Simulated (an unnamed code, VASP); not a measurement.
# ZrC in VASP and in the unnamed code

```
CELL_PARAMETERS angstrom
0.00000 2.33465 2.33465
2.33465 0.00000 2.33465
2.33465 2.33465 0.00000
ATOMIC_POSITIONS crystal
Zr 0.50000 0.50000 0.50000
C 0.00000 0.00000 0.00000
```

Alike in both runs: task single point; functional PBEsol; k mesh 14 × 14 × 14; occupations fermi-dirac, width 0.1 eV; no spin polarisation.

|  | VASP | unnamed code |
| --- | --- | --- |
| version | VASP 6.6.1 | unnamed code |
| potentials or method | VASP PAW PBE potentials, release 64 (Zr_sv, C), cutoff 520 eV | all-electron LAPW, scalar-relativistic |

VASP gave:

| Property | Result |
| --- | --- |
| pressure (GPa) | 0.3 |

Question: Estimate the unnamed code's values.

Answer: Pressure (GPa): 0.0.

VASP's potentials were made for PBE, not for PBEsol. The unnamed code ran all-electron here, and VASP with PAW potentials. The unnamed code's warnings: optics on partly filled bands.

How long it took:

- unnamed code: 138 s of wall time on 1 thread of an Arm Neoverse V2, started by `dft run input.yaml --threads 1 --pin off --max-ram 3072MiB --backend cpu --events-out ev --progress --plain --runs-dir out`.

Each run was timed once on a host shared with other jobs, which can slow it. A run may also have computed things that aren't shown. The unnamed code was a development build. These times show the scale of the cost.
